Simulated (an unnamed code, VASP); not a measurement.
# Two plane-wave programs on CO2

```xyz
3
Lattice="15.0000 0.0000 0.0000 0.0000 15.5000 0.0000 0.0000 0.0000 16.0000" Properties=species:S:1:pos:R:3 pbc="T T T"
O     6.4541    7.7511    7.4744
O     8.5459    7.7489    8.5256
C     7.5000    7.7500    8.0000
```

Alike in both runs: functional PBE; dispersion D3(BJ); k mesh 1 × 1 × 1; occupations gaussian, width 0.005 eV; no spin polarisation.

The unnamed code relaxed the structure, and its values are those at the end. VASP's run is a single point on that final structure, the one shown.

|  | VASP | unnamed code |
| --- | --- | --- |
| version | VASP 6.6.1 | unnamed code |
| potentials or method | VASP PAW PBE potentials, release 64 (O_h, C_h) | scalar-relativistic, plane waves, PAW |
| plane-wave cutoff (eV) | 1000 | 420 |
| valence electrons in the cell | 16 | 16 |

The unnamed code gave:

```
gap on the k mesh at the Fermi level (eV) : 8.08
rms of the force components (eV/Å)        : 0.001
```

Question: What did VASP give for the same quantities?

Answer: gap on the k mesh at the Fermi level (eV): 8.09; rms of the force components (eV/Å): 0.006.
